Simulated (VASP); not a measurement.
A run of VASP 6.6.1 is set up as follows.

The input INCAR:

```
PREC = Accurate
ENCUT = 600
EDIFF = 1E-6
ISMEAR = 0
SIGMA = 0.1
LREAL = False
LASPH = True
NELM = 80
ALGO = Normal
ISIF = 3
LWAVE = False
LCHARG = False
GGA = PE
IVDW = 12
IBRION = 2
NSW = 90
EDIFFG = -0.0325
```

File KPOINTS:

```
Automatic mesh
0
Gamma
  3 3 4
```

POSCAR

```
HSe12
1.0
    8.1324821752      0.0000000000      0.0000000000
   -4.0662410876      7.0429361596      0.0000000000
    0.0000000000      0.0000000000      5.1274762940
Se H
12 1
Direct
    0.1237834607      0.0000000000      0.3333333333
    0.1237834607      0.5000000000      0.3333333333
    0.6237834607      0.0000000000      0.3333333333
    0.6237834607      0.5000000000      0.3333333333
    0.5000000000      0.1237834607      0.6666666667
    0.5000000000      0.6237834607      0.6666666667
    0.0000000000      0.1237834607      0.6666666667
    0.0000000000      0.6237834607      0.6666666667
    0.3762165393      0.3762165393      0.0000000000
    0.3762165393      0.8762165393      0.0000000000
    0.8762165393      0.3762165393      0.0000000000
    0.8762165393      0.8762165393      0.0000000000
    0.5000000000      0.1944444444      0.1666666667
```

Potentials or basis: VASP PAW PBE potentials, release 64 (Se, H).

Run with:

```bash
$ cat potpaw_PBE.64/Se/POTCAR potpaw_PBE.64/H/POTCAR > POTCAR
$ mpirun -np 1 vasp_std > vasp.out
```

Task: Estimate the relaxed cell.

Result: a = 8.058 Å, b = 8.353 Å, c = 5.191 Å, α = 90.00°, β = 89.46°, γ = 121.22°.

Task: Estimate the space group after relaxing (to 0.1 Å).

Result: C2 (No. 5).

Step by step:
| step | energy change (eV) | largest force (eV/Å) | pressure (GPa) | volume (Å³) |
| --- | --- | --- | --- | --- |
| 1 | 0.0000 | 0.5347 | 0.51 | 293.68 |
| 2 | -0.0264 | 0.2731 | -0.48 | 296.77 |
| 3 | -0.0273 | 0.2832 | -0.70 | 297.48 |
| 4 | -0.0503 | 0.3201 | -0.42 | 295.82 |
| 5 | -0.0678 | 0.3648 | 0.16 | 292.79 |
| 6 | -0.0915 | 0.3808 | 0.11 | 292.22 |
| 7 | -0.1209 | 0.3106 | 0.10 | 290.48 |
| 8 | -0.1466 | 0.2910 | 0.05 | 291.09 |
| 9 | -0.1672 | 0.3743 | -0.01 | 292.10 |
| 10 | -0.1841 | 0.3606 | 0.03 | 292.35 |
| 11 | -0.2157 | 0.2624 | 0.25 | 293.09 |
| 12 | -0.2173 | 0.2711 | 0.34 | 293.36 |
| 13 | -0.2326 | 0.2208 | 0.13 | 294.92 |
| 14 | -0.2444 | 0.1669 | -0.25 | 297.97 |
| 15 | -0.2560 | 0.1422 | 0.07 | 297.21 |
| 16 | -0.2600 | 0.1497 | 0.39 | 296.46 |
| 17 | -0.2683 | 0.1193 | 0.05 | 297.97 |
| 18 | -0.2697 | 0.1025 | -0.16 | 298.92 |
| 19 | -0.2731 | 0.0896 | -0.06 | 298.58 |
| 20 | -0.2754 | 0.0744 | 0.10 | 298.08 |
| 21 | -0.2755 | 0.0812 | 0.13 | 297.98 |
| 22 | -0.2777 | 0.0656 | -0.06 | 298.74 |
| 23 | -0.2781 | 0.0739 | -0.17 | 299.21 |
| 24 | -0.2799 | 0.0549 | -0.05 | 298.83 |
| 25 | -0.2806 | 0.0560 | 0.05 | 298.50 |
| 26 | -0.2806 | 0.0606 | 0.07 | 298.42 |
| 27 | -0.2816 | 0.0382 | 0.01 | 298.68 |
| 28 | -0.2820 | 0.0604 | -0.11 | 299.12 |
| 29 | -0.2821 | 0.0478 | -0.07 | 299.00 |
| 30 | -0.2828 | 0.0351 | 0.03 | 298.65 |
| 31 | -0.2829 | 0.0385 | 0.06 | 298.53 |
| 32 | -0.2835 | 0.0228 | -0.02 | 298.82 |

Caveat: an odd number of electrons without spin polarisation forces a metal; a magnetic or distorted state may lie lower. Zero-point motion and thermal expansion aren't in these numbers.

Run time: the PBE+D3(BJ) cell relaxation behind this (13 atoms in its input) took 53 min of wall time on one MPI rank of AMD EPYC 9R45 (Zen 5). The host was shared, so the time is rough.
